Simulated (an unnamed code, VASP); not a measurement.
# V: VASP beside the unnamed code

POSCAR

```
V
1.0
   -1.5748944904      1.5748944904      1.5748944904
    1.5748944904     -1.5748944904      1.5748944904
    1.5748944904      1.5748944904     -1.5748944904
V
1
Direct
    0.0000000000      0.0000000000      0.0000000000
```

File INCAR.step1:

```
SYSTEM = V
PREC = Accurate
ENCUT = 600
ISMEAR = 0
SIGMA = 0.1
LREAL = .False.
LASPH = .True.
NELM = 150
ISPIN = 2
MAGMOM = 0.58
LMAXMIX = 4
GGA = PE
ALGO = Normal
EDIFF = 1E-4
LWAVE = .True.
LCHARG = .False.
```

INCAR.step2

```
SYSTEM = V
PREC = Accurate
ENCUT = 600
EDIFF = 1E-6
ISMEAR = 0
SIGMA = 0.1
LREAL = .False.
LASPH = .True.
NELM = 150
ALGO = Normal
ISIF = 3
LWAVE = .False.
LCHARG = .False.
ISPIN = 2
MAGMOM = 0.58
LORBIT = 11
LMAXMIX = 4
METAGGA = R2SCAN
LMIXTAU = .True.
IBRION = 2
NSW = 80
EDIFFG = -0.05
ISTART = 1
```

File KPOINTS:

```
Automatic mesh
0
Gamma
  8 8 8
  0 0 0
```

Input for the unnamed code:

```yaml
crystal:
  lattice:
    - [-1.5748944904, 1.5748944904, 1.5748944904]
    - [1.5748944904, -1.5748944904, 1.5748944904]
    - [1.5748944904, 1.5748944904, -1.5748944904]
  atoms:
    - { symbol: V, position: [0.0, 0.0, 0.0], spin: 0.58 }
basis:
  ecutwfc: 500
kpoints:
  mp_grid: { grid: [8, 8, 8] }
hamiltonian:
  xc: r2scan
scf:
  occupations: { method: gaussian, width: 0.1 }
output:
  forces: true
  stress: true
  eigenvalues: true
  populations: true
magnetization:
  spin_polarized: true
relax:
  adjacent_minimum: "off"
  f_tol: 0.05
  max_steps: 60
  cell: { stress_tol: 0.5 }
```

Alike in both runs: task relaxation of cell and atoms; functional r2SCAN; k mesh 8 × 8 × 8; occupations gaussian, width 0.1 eV; collinear spin.

```csv
,VASP,unnamed code
version,VASP 6.6.1,unnamed code
potentials or method,"VASP PAW PBE potentials, release 64 (V_sv)","scalar-relativistic, plane waves, PAW"
plane-wave cutoff (eV),600,500
valence electrons in the cell,13,13
```

```tsv
	VASP	unnamed code	unnamed code less VASP
gap on the k mesh at the Fermi level, each at its own relaxed structure (eV)	none	none	-
net moment per atom (μB)	0.00	0.26	+0.262
size of the moment on the site where the two differ most (μB)	0.00	0.22	+0.216
relaxed volume (Å³/atom)	13.23	13.21	-0.020
relaxed length of the cell vector where the two differ most in proportion (Å)	2.580	2.579	-0.0013
```

The net moments are unlike, so the other rows may belong to different states. VASP's potentials were made for PBE, not for r2SCAN. Site moments also hang on the region over which each program counts them. A gap of «none» marks a metal or a gap that the smearing closes.

Noted on VASP's run: the volume moved by over 15 %.

Run times:

|  | VASP | unnamed code |
| --- | --- | --- |
| wall time | not given | 24 s |
| run on | 1 core | 1 thread |
| processor | Intel Xeon 8259CL | not recorded |
| launch command | `mpirun -np 1 vasp_std > vasp.out` | `dft run input.yaml --threads 1 --pin off --max-ram 1331MiB --backend cpu --events-out ev --progress --plain --runs-dir out` |

Each time is that of a single run on a host shared with other jobs, which can slow it. The unnamed code's time covers its whole relaxation, of 5 steps. The unnamed code was a development build. These times show the scale of the cost.
